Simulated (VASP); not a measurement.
# SnO in VASP: single point with PBE+D3(BJ)

Aim: the single point of SnO with PBE+D3(BJ).

Program: VASP 6.6.1. These are calculated values, not measurements. Logs are shortened: lines on timing, memory, paths and dates and some standing lists are left out, and cuts for length are marked.

### 1 The cell of the first run

The cell holds a slab with vacuum, 8 atoms: a = 3.940 Å, b = 3.376 Å, c = 22.827 Å, α = 90.00°, β = 90.00°, γ = 90.00°.

### 2 Single point, PBE+D3(BJ) (layers slid over each other)

INCAR reads:

```
SYSTEM = SnO
PREC     = Accurate       ! precision mode
ENCUT    = 520            ! plane-wave cutoff, eV
EDIFF    = 1E-6           ! SCF threshold, eV
ISMEAR   = 0              ! smearing method
SIGMA    = 0.05           ! smearing width, eV
LREAL    = .False.        ! projectors in reciprocal space
LASPH    = .True.         ! aspherical terms in the spheres
NELM     = 120            ! most SCF steps
ALGO     = Normal         ! electronic algorithm
ISIF     = 2              ! what is computed and relaxed
LWAVE    = .False.        ! write WAVECAR
LCHARG   = .False.        ! write CHGCAR
LDIPOL   = .True.       
IDIPOL   = 3            
DIPOL    = 0.5 0.5 0.401
GGA      = PE             ! functional
IVDW     = 12             ! dispersion correction
NBANDS   = 50             ! bands
GGA_COMPAT= .False.      
NELMDL   = -8
```

KPOINTS reads:

```
regular mesh
0
Gamma
  7 8 1
  0 0 0
```

POSCAR reads:

```
SnO
1.0
    3.9397224397      0.0000000000      0.0000000000
    0.0000000000      3.3762906050      0.0000000000
    0.0000000000      0.0000000000     22.8268132960
Sn O
4 4
Direct
    0.1289478484      0.2500000000      0.3138154483
    0.6289478484      0.7500000000      0.1971365841
    0.1289478484     -0.1250000000      0.6057268317
    0.6289478484      0.3750000000      0.4890479675
    0.4310521516      0.7500000000      0.2846288212
   -0.0689478484      0.2500000000      0.2263232112
    0.4310521516      0.3750000000      0.5765402046
   -0.0689478484     -0.1250000000      0.5182345946
```

Potentials or basis: VASP PAW PBE potentials, release 64 (Sn_d, O).

Started as:

```
> cat potpaw_PBE.64/Sn_d/POTCAR potpaw_PBE.64/O/POTCAR > POTCAR
> mpirun -np 1 vasp_std > vasp.out
```

OUTCAR:

```text
SYSTEM = SnO
   PREC = Accurate
   ENCUT = 520
   EDIFF = 1E-6
   ISMEAR = 0
   LREAL = .False.
   LASPH = .True.
   NELM = 120
   ISIF = 2
   GGA = PE
   IVDW = 12
   NELMDL = -8
 IVDW          = 12

 ion  position               nearest neighbor table
   1  0.129  0.250  0.314-   6 2.14   5 2.17   5 2.17   2 3.72   2 3.72   2 3.72   2 3.72
   2  0.629  0.750  0.197-   5 2.14   6 2.17   6 2.17   1 3.72   1 3.72   1 3.72   1 3.72
   3  0.129  0.875  0.606-   8 2.14   7 2.17   7 2.17   4 3.72   4 3.72   4 3.72   4 3.72
   4  0.629  0.375  0.489-   7 2.14   8 2.17   8 2.17   3 3.72   3 3.72   3 3.72   3 3.72
   5  0.431  0.750  0.285-   2 2.14   1 2.17   1 2.17
   6  0.931  0.250  0.226-   1 2.14   2 2.17   2 2.17
   7  0.431  0.375  0.577-   4 2.14   3 2.17   3 2.17
   8  0.931  0.875  0.518-   3 2.14   4 2.17   4 2.17

  LATTYP: Found a simple orthorhombic cell.
 ALAT       =     3.3762906050
 B/A-ratio  =     1.1668789511
 C/A-ratio  =     6.7609148520

  Lattice vectors:

 A1 = (   0.0000000000,  -3.3762906050,   0.0000000000)
 A2 = (   3.9397224397,   0.0000000000,   0.0000000000)
 A3 = (   0.0000000000,   0.0000000000,  22.8268132960)

Analysis of symmetry for initial positions (statically):
=====================================================================
 Subroutine PRICEL returns:
 Original cell was already a primitive cell.

 Routine SETGRP: Setting up the symmetry group for a
 simple orthorhombic supercell.

 Subroutine GETGRP returns: Found  2 space group operations
 (whereof  1 operations were pure point group operations)
 out of a pool of  8 trial point group operations.

The static configuration has the point symmetry C_1 .
 The point group associated with its full space group is C_2 .

Analysis of symmetry for dynamics (positions and initial velocities):
=====================================================================
 Subroutine PRICEL returns:
 Original cell was already a primitive cell.

 Routine SETGRP: Setting up the symmetry group for a
 simple orthorhombic supercell.

 Subroutine GETGRP returns: Found  2 space group operations
 (whereof  1 operations were pure point group operations)
 out of a pool of  8 trial point group operations.

The dynamic configuration has the point symmetry C_1 .
 The point group associated with its full space group is C_2 .

 Subroutine INISYM returns: Found  2 space group operations
 (whereof  1 operations are pure point group operations),
 and found     1 'primitive' translations

----------------------------------------------------------------------------------------

                                     Primitive cell

  volume of cell :     303.6342

  direct lattice vectors                    reciprocal lattice vectors
     3.939722440  0.000000000  0.000000000     0.253824988  0.000000000  0.000000000
     0.000000000  3.376290605  0.000000000     0.000000000  0.296183035  0.000000000
     0.000000000  0.000000000 22.826813296     0.000000000  0.000000000  0.043808130

  length of vectors
     3.939722440  3.376290605 22.826813296     0.253824988  0.296183035  0.043808130

  position of ions in fractional coordinates (direct lattice)
     0.128947848  0.250000000  0.313815448
     0.628947848  0.750000000  0.197136584
     0.128947848  0.875000000  0.605726832
     0.628947848  0.375000000  0.489047967
     0.431052152  0.750000000  0.284628821
     0.931052152  0.250000000  0.226323211
     0.431052152  0.375000000  0.576540205
     0.931052152  0.875000000  0.518234595

  ion indices of the primitive-cell ions
   primitive index   ion index
                 1           1
                 2           2
                 3           3
                 4           4
                 5           5
                 6           6
                 7           7
                 8           8

----------------------------------------------------------------------------------------

 KPOINTS: regular mesh

Automatic generation of k-mesh.
 Grid dimensions read from file:
 generate k-points for:    7    8    1

 Generating k-lattice:

  Cartesian coordinates                     Fractional coordinates (reciprocal lattice)
     0.036260713  0.000000000  0.000000000     0.142857143  0.000000000  0.000000000
     0.000000000  0.037022879  0.000000000     0.000000000  0.125000000  0.000000000
     0.000000000  0.000000000  0.043808130     0.000000000  0.000000000  1.000000000

  Length of vectors
     0.036260713  0.037022879  0.043808130

  Shift w.r.t. Gamma in fractional coordinates (k-lattice)
     0.000000000  0.000000000  0.000000000

 Subroutine IBZKPT returns following result:
 ===========================================

 Found     20 irreducible k-points:

 Following reciprocal coordinates:
            Coordinates               Weight
  0.000000  0.000000  0.000000      1.000000
  0.142857  0.000000  0.000000      2.000000
  0.285714  0.000000  0.000000      2.000000
  0.428571  0.000000  0.000000      2.000000
  0.000000  0.125000  0.000000      2.000000
  0.142857  0.125000  0.000000      4.000000
[... 12 lines left out ...]
  0.285714  0.500000  0.000000      2.000000
  0.428571  0.500000  0.000000      2.000000
   k-points           NKPTS =     20   k-points in BZ     NKDIM =     20   number of bands    NBANDS=     50
   number of dos      NEDOS =    301   number of ions     NIONS =      8
   total plane-waves  NPLWV = 151200
   dimension x,y,z NGX =    30 NGY =   28 NGZ =  180
   dimension x,y,z NGXF=    60 NGYF=   56 NGZF=  360
   ions per type =               4   4
   NGX,Y,Z   is equivalent  to a cutoff of  12.66, 13.79, 13.11 a.u.
   NGXF,Y,Z  is equivalent  to a cutoff of  25.32, 27.57, 26.22 a.u.
 SYSTEM =  SnO
   PREC   = accura    normal or accurate (medium, high low for compatibility)
   ISTART =      0    job   : 0-new  1-cont  2-samecut
   ICHARG =      2    charge: 1-file 2-atom 10-const
   ISPIN  =      1    spin polarized calculation?
   LNONCOLLINEAR =      F non collinear calculations
   LSORBIT =      F    spin-orbit coupling
   LASPH  =      T    aspherical Exc in radial PAW
   ENCUT  =  520.0 eV  38.22 Ry    6.18 a.u.   7.33  6.28 42.44*2*pi/ulx,y,z
   NELM   =    120;   NELMIN=  2; NELMDL= -8     # of ELM steps
   EDIFF  = 0.1E-05   stopping-criterion for ELM
   LREAL  =      F    real-space projection
   EDIFFG = 0.1E-04   stopping-criterion for IOM
   NSW    =      0    number of steps for IOM
   IBRION =     -1    ionic relax: 0-MD 1-quasi-New 2-CG
   NFREE  =      0    steps in history (QN), initial steepest desc. (CG)
   ISIF   =      2    stress and relaxation
   ISYM   =      2    0-nonsym 1-usesym 2-fastsym
   POTIM  = 0.5000    time-step for ionic-motion
   TEBEG  =    0.0;   TEEND  =   0.0 temperature during run
   PSTRESS=    0.0 pullay stress
   NELECT =      80.0000    total number of electrons
   NUPDOWN=      -1.0000    fix difference up-down
   EMIN   =  10.00;   EMAX   =-10.00  energy-range for DOS
   EFERMI =   0.00;   METHOD = LEGACY
   ISMEAR =     0;   SIGMA  =   0.05  broadening in eV -4-tet -1-fermi 0-gaus
   EFERMI_NEDOS =   21; number of points for ismear=-14 and -15
   IALGO  =     38    algorithm
   IMIX   =      4    mixing-type and parameters
     AMIX     =   0.40;   BMIX     =  1.00
     AMIX_MAG =   1.60;   BMIX_MAG =  1.00
  volume/ion in A,a.u.               =      37.95       256.13
  Fermi-wavevector in a.u.,A,eV,Ry     =   1.049513  1.983292 14.986518  1.101478
  Thomas-Fermi vector in A             =   2.184479
   LORBIT       =      0    0 simple, 1 ext, 2 COOP (PROOUT), +10 PAW based schemes
   GGA     = PE    functional components
   LHFCALC =     F    Hartree Fock is set to
   AEXX    =    0.0000 exact exchange contribution
   IVDW    =    12    specifies the selected vdW correction
   LEPSILON=     F    determine dielectric tensor
   LRPA    =     F    only Hartree local field effects (RPA)
 non-spin polarized calculation
 Gauss-broadening in eV      SIGMA  =   0.05
  energy-cutoff  :      520.00
  volume of cell :      303.63
 maximum number of plane-waves:      8229
 NGX is ok and might be reduce to    30
   NGX = 15   NGY = 13   NGZ = 85

 dipolmoment           0.000000      0.000000      0.000019 electrons x Angstroem

 number of electron      80.0000016 magnetization

 dipolmoment           0.000000      0.000000     -0.000004 electrons x Angstroem

 Free energy of the ion-electron system (eV)
  ---------------------------------------------------
  ext. energy  EPLUGINS =         0.00000000
  ---------------------------------------------------
  free energy    TOTEN  =       -44.78643901 eV

  energy without entropy =      -44.78643901  energy(sigma->0) =      -44.78643901

 E-fermi :   0.1315     XC(G=0):  -5.5766

 val. band max:       -0.1511431705   @ k =   0.0000   0.5000   0.0000
 cond. band min:       2.0296882313   @ k =   0.0000   0.5000   0.0000
 fundamental gap:      2.1808314018
 Fermi energy:         0.1314801923

 k-point     1 :       0.0000    0.0000    0.0000
  band No.  band energies     occupation
      1     -20.8319      2.00000
      2     -20.8318      2.00000
      3     -20.5237      2.00000
      4     -20.5235      2.00000
      5     -20.4591      2.00000
      6     -20.4588      2.00000
[... 42 lines left out ...]
     49       5.8528      0.00000
     50       6.2070      0.00000

 k-point     2 :       0.1429    0.0000    0.0000
  band No.  band energies     occupation
      1     -20.8213      2.00000
      2     -20.8212      2.00000
      3     -20.5396      2.00000
      4     -20.5394      2.00000
      5     -20.4524      2.00000
      6     -20.4522      2.00000
[... 946 lines left out ...]
 k-point    20 :       0.4286    0.5000    0.0000
  band No.  band energies     occupation
      1     -20.8314      2.00000
      2     -20.8314      2.00000
      3     -20.8282      2.00000
      4     -20.8282      2.00000
      5     -20.4270      2.00000
      6     -20.4269      2.00000
[... 42 lines left out ...]
     49       6.8479      0.00000
     50       6.9159      0.00000

------------------------ aborting loop because EDIFF is reached ----------------------------------------

 vacuum level on the upper side and lower side of the slab       (xc-potential included)        -0.171        -0.171

 Edisp (eV)   -1.33555

 E8    (eV) :    -0.5935

  FORCE on cell =-STRESS in cart. coord.  units (eV):
  Direction    XX          YY          ZZ          XY          YZ          ZX
  --------------------------------------------------------------------------------------
  -------------------------------------------------------------------------------------
  Total       0.03754     0.02123    -0.19230     0.00000     0.03001     0.00000
  in kB       0.19808     0.11201    -1.01473     0.00000     0.15835     0.00000
  external pressure =       -0.23 kB  Pullay stress =        0.00 kB

 VOLUME and BASIS-vectors are now :
 -----------------------------------------------------------------------------
  energy-cutoff  :      520.00
  volume of cell :      303.63
      direct lattice vectors                 reciprocal lattice vectors
     3.939722440  0.000000000  0.000000000     0.253824988  0.000000000  0.000000000
     0.000000000  3.376290605  0.000000000     0.000000000  0.296183035  0.000000000
     0.000000000  0.000000000 22.826813296     0.000000000  0.000000000  0.043808130

 POSITION                                       TOTAL-FORCE (eV/Angst)
 -----------------------------------------------------------------------------------
      0.50802      0.84407      7.16341        -0.022536     -0.005789      0.173074
      2.47788      2.53222      4.50000        -0.027036     -0.001352     -0.070927
      0.50802      2.95425     13.82681        -0.027036      0.001352      0.070927
      2.47788      1.26611     11.16341        -0.022536      0.005789     -0.173074
      1.69823      2.53222      6.49717         0.028808     -0.002904      0.027358
      3.66809      0.84407      5.16624         0.020764      0.002654     -0.017788
      1.69823      1.26611     13.16058         0.020764     -0.002654      0.017788
      3.66809      2.95425     11.82964         0.028808      0.002904     -0.027358
 -----------------------------------------------------------------------------------
    total drift:                               -0.001182     -0.000000     -0.000165

  FREE ENERGIE OF THE ION-ELECTRON SYSTEM (eV)
  ---------------------------------------------------
  free  energy   TOTEN  =       -46.1219884470 eV

  energy  without entropy=      -46.1219884470  energy(sigma->0) =      -46.12198845

 vacuum level on the upper side and lower side of the slab         4.984         4.985
```

Wall time 14 min (1 thread of Oxide Virtual Turin-like, shared host); peak memory 0.5 GiB.

What came out:

```
Free energy                : -46.1220 eV
Largest force              : 0.175 eV/Å
Band gap on the k mesh     : 2.18 eV
Dispersion energy per atom : -0.167 eV
```

Forces in eV/Å, atoms in the order of the input:
```
Sn  -0.023 -0.006  0.173
Sn  -0.027 -0.001 -0.071
Sn  -0.027  0.001  0.071
Sn  -0.023  0.006 -0.173
O    0.029 -0.003  0.027
O    0.021  0.003 -0.018
O    0.021 -0.003  0.018
O    0.029  0.003 -0.027
```

Caveat: the cell differs from its parent crystal (layers slid over each other); spin-orbit coupling is left out, which moves the levels of the heavy elements.
